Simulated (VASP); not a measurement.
Write the native input for VASP 6.6.1 that does the following.

```yaml
Task: relaxation of cell and atoms
Functional: PBE
Potentials_or_basis: VASP PAW PBE potentials, release 64 (Sc_sv, Nb_sv, O)
Cutoff: 600 eV
k_mesh: 12 × 12 × 10
Occupations: gaussian, width 0.1 eV
Spin: no spin polarisation
Dipole_correction: no
Further_INCAR_settings: ALGO = Normal; EDIFF = 1e-06; IBRION = 2; EDIFFG = -0.01; NSW = 100; ISIF = 3
```

The structure of ScNb2O3 lies in POSCAR:

```
ScNb2O3
1.0
    5.5154973812      0.0000000000      0.0000000000
   -2.7577486906      4.7765608467      0.0000000000
    0.0000000000      0.0000000000      3.8487747605
Sc Nb O
1 2 3
Direct
    0.0000000000      0.0000000000      0.5000000000
    0.3333333333      0.6666666667      0.5000000000
    0.6666666667      0.3333333333      0.5000000000
    0.3333333333      0.6666666667      0.0000000000
    0.6666666667      0.3333333333      0.0000000000
    0.0000000000      0.0000000000      0.0000000000
```

The cell was generated, and may not be a known phase.

One way to write it, as run:

INCAR

```
SYSTEM = ScNb2O3
ALGO = Normal ; EDIFF = 1E-6
EDIFFG = -0.01 ; ENCUT = 600
GGA = PE ; IBRION = 2
ISIF = 3 ; ISMEAR = 0
LASPH = .TRUE. ; LCHARG = .FALSE.
LREAL = .FALSE. ; LWAVE = .FALSE.
NELM = 100 ; NSW = 100
PREC = Accurate ; SIGMA = 0.1
```

KPOINTS

```
k-points
0
G
  12 12 10
  0 0 0
```

Potentials or basis: VASP PAW PBE potentials, release 64 (Sc_sv, Nb_sv, O).

Launch:

```bash
$ cat potpaw_PBE.64/Sc_sv/POTCAR potpaw_PBE.64/Nb_sv/POTCAR potpaw_PBE.64/O/POTCAR > POTCAR
$ mpirun -np 1 vasp_std > vasp.out
```

It gave:

- Relaxed volume: 16.98 Å³/atom
- Relaxed cell: a = 5.530 Å, b = 5.530 Å, c = 3.848 Å, α = 90.00°, β = 90.00°, γ = 120.00°
- Space group after relaxing (to 0.1 Å): P6/mmm (No. 191)
- Energy gained by relaxing: 0.1 meV/atom
- Ionic steps: 4
- Pressure after relaxing: 0.0 GPa
- Band gap on the k mesh: zero (an odd number of electrons rules out a gap without spin polarisation)

Caveat: an odd number of electrons without spin polarisation forces a metal; a magnetic or distorted state may lie lower.

Wall time 20 min on 1 thread of Intel(R) Xeon(R) Platinum 8375C CPU @ 2.90GHz (Ice Lake), with other jobs on the host, peak memory 0.57 GiB.
